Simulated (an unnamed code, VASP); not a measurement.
**Si16N in VASP and in the unnamed code**

The input INCAR:

```
SYSTEM = Si16N
  PREC = Accurate
  ENCUT = 520
  EDIFF = 1E-6
  ISMEAR = 0
  SIGMA = 0.05
  LREAL = Auto
  LASPH = .True.
  NELM = 80
  ALGO = Fast
  ISIF = 2
  LWAVE = .False.
  LCHARG = .False.
  LDIPOL = .True.
  IDIPOL = 3
  DIPOL = 0.5 0.5 0.332
  GGA = PE
  IVDW = 12
  NBANDS = 92
```

The input KPOINTS:

```
Automatic mesh
0
Gamma
  6 6 1
  0 0 0
```

Contents of POSCAR:

```
Si16N
1.0
    7.6310340353      0.0000000000      0.0000000000
   -3.8155170176      6.6086693317      0.0000000000
    0.0000000000      0.0000000000     28.9874814887
Si N
32 2
Direct
    0.3333333333      0.1666666667      0.1379906013
    0.3333333333      0.6666666667      0.1379906013
    0.8333333333      0.1666666667      0.1379906013
    0.8333333333      0.6666666667      0.1379906013
    0.1666666667      0.3333333333      0.1654736886
    0.1666666667      0.8333333333      0.1654736886
    0.6666666667      0.3333333333      0.1654736886
    0.6666666667      0.8333333333      0.1654736886
    0.1666666667      0.3333333333      0.2468813265
    0.1666666667      0.8333333333      0.2468813265
    0.6666666667      0.3333333333      0.2468813265
    0.6666666667      0.8333333333      0.2468813265
    0.3333333333      0.1666666667      0.2743644139
    0.3333333333      0.6666666667      0.2743644139
    0.8333333333      0.1666666667      0.2743644139
    0.8333333333      0.6666666667      0.2743644139
    0.3333333333      0.1666666667      0.3556303192
    0.3333333333      0.6666666667      0.3556303192
    0.8333333333      0.1666666667      0.3556303192
    0.8333333333      0.6666666667      0.3556303192
    0.1666666667      0.3333333333      0.3827070110
    0.1666666667      0.8333333333      0.3827070110
    0.6666666667      0.3333333333      0.3827070110
    0.6666666667      0.8333333333      0.3827070110
    0.1666666667      0.3333333333      0.4657581719
    0.1666666667      0.8333333333      0.4657581719
    0.6666666667      0.3333333333      0.4657581719
    0.6666666667      0.8333333333      0.4657581719
    0.3333333333      0.1666666667      0.4894347753
    0.3333333333      0.6666666667      0.4894347753
    0.8333333333      0.1666666667      0.4894347753
    0.8333333333      0.6666666667      0.4894347753
    0.3333333333      0.4166666667      0.5963774913
    0.3333333333      0.4166666667      0.6343249066
```

Input for the unnamed code:

```yaml
crystal:
  lattice:
    - [7.6310340353, 0.0, 0.0]
    - [-3.8155170176, 6.6086693317, 0.0]
    - [0.0, 0.0, 28.9874814887]
  atoms:
    - { symbol: Si, position: [0.3333333333, 0.1666666667, 0.1379906013] }
    - { symbol: Si, position: [0.3333333333, 0.6666666667, 0.1379906013] }
    - { symbol: Si, position: [0.8333333333, 0.1666666667, 0.1379906013] }
    - { symbol: Si, position: [0.8333333333, 0.6666666667, 0.1379906013] }
    - { symbol: Si, position: [0.1666666667, 0.3333333333, 0.1654736886] }
    - { symbol: Si, position: [0.1666666667, 0.8333333333, 0.1654736886] }
    - { symbol: Si, position: [0.6666666667, 0.3333333333, 0.1654736886] }
    - { symbol: Si, position: [0.6666666667, 0.8333333333, 0.1654736886] }
    - { symbol: Si, position: [0.1666666667, 0.3333333333, 0.2468813265] }
    - { symbol: Si, position: [0.1666666667, 0.8333333333, 0.2468813265] }
    - { symbol: Si, position: [0.6666666667, 0.3333333333, 0.2468813265] }
    - { symbol: Si, position: [0.6666666667, 0.8333333333, 0.2468813265] }
    - { symbol: Si, position: [0.3333333333, 0.1666666667, 0.2743644139] }
    - { symbol: Si, position: [0.3333333333, 0.6666666667, 0.2743644139] }
    - { symbol: Si, position: [0.8333333333, 0.1666666667, 0.2743644139] }
    - { symbol: Si, position: [0.8333333333, 0.6666666667, 0.2743644139] }
    - { symbol: Si, position: [0.3333333333, 0.1666666667, 0.3556303192] }
    - { symbol: Si, position: [0.3333333333, 0.6666666667, 0.3556303192] }
    - { symbol: Si, position: [0.8333333333, 0.1666666667, 0.3556303192] }
    - { symbol: Si, position: [0.8333333333, 0.6666666667, 0.3556303192] }
    - { symbol: Si, position: [0.1666666667, 0.3333333333, 0.382707011] }
    - { symbol: Si, position: [0.1666666667, 0.8333333333, 0.382707011] }
    - { symbol: Si, position: [0.6666666667, 0.3333333333, 0.382707011] }
    - { symbol: Si, position: [0.6666666667, 0.8333333333, 0.382707011] }
    - { symbol: Si, position: [0.1666666667, 0.3333333333, 0.4657581719] }
    - { symbol: Si, position: [0.1666666667, 0.8333333333, 0.4657581719] }
    - { symbol: Si, position: [0.6666666667, 0.3333333333, 0.4657581719] }
    - { symbol: Si, position: [0.6666666667, 0.8333333333, 0.4657581719] }
    - { symbol: Si, position: [0.3333333333, 0.1666666667, 0.4894347753] }
    - { symbol: Si, position: [0.3333333333, 0.6666666667, 0.4894347753] }
    - { symbol: Si, position: [0.8333333333, 0.1666666667, 0.4894347753] }
    - { symbol: Si, position: [0.8333333333, 0.6666666667, 0.4894347753] }
    - { symbol: "N", position: [0.3333333333, 0.4166666667, 0.5963774913] }
    - { symbol: "N", position: [0.3333333333, 0.4166666667, 0.6343249066] }
basis:
  ecutwfc: 420
kpoints:
  mp_grid: { grid: [6, 6, 1] }
hamiltonian:
  xc: pbe
  pseudopotentials: { kind: paw, paw: { folder: soft_1 } }
  dispersion: d3bj
scf:
  occupations: { method: gaussian, width: 0.05 }
output:
  forces: true
  eigenvalues: true
efield:
  axis: 3
  dipole_correction: true
  ramp_width: 0.04
```

Alike in both runs: task single point; functional PBE; dispersion D3(BJ); k mesh 6 × 6 × 1; occupations gaussian, width 0.05 eV; no spin polarisation.

|  | VASP | unnamed code |
| --- | --- | --- |
| version | VASP 6.6.1 | unnamed code |
| potentials or method | VASP PAW PBE potentials, release 64 (Si, N) | scalar-relativistic, plane waves, PAW |
| plane-wave cutoff (eV) | 520 | 420 |
| valence electrons in the cell | 138 | 138 |

The unnamed code gave:

* gap on the k mesh at the Fermi level (eV): none
* rms of the force components (eV/Å): 0.183

Problem. Which values does VASP return?

Solution. gap on the k mesh at the Fermi level (eV): none; rms of the force components (eV/Å): 0.357.

Atom by atom the forces differ by 0.251 eV/Å (rms over components). A gap of «none» marks a metal or a gap that the smearing closes. One of these differences is far larger than is usual between the two programs; its cause wasn't traced.

Noted on VASP's run: the standard files for N, O and F lose accuracy on very short bonds.

Cost of the runs:

|  | VASP | unnamed code |
| --- | --- | --- |
| wall time | not given | 38 s |
| run on | 1 core | 2 threads |
| processor | virtual AMD Turin | AMD EPYC 9R45 (Zen 5) |
| launch command | `mpirun -np 1 vasp_std > vasp.out` | `dft run input.yaml --threads 2 --pin off --max-ram 6144MiB --backend cpu --events-out ev --progress --plain --runs-dir out` |

Each run was timed once on a shared host, so it is rough. A time includes anything else that the run computed. The unnamed code was a development build. These times show the scale of the cost.
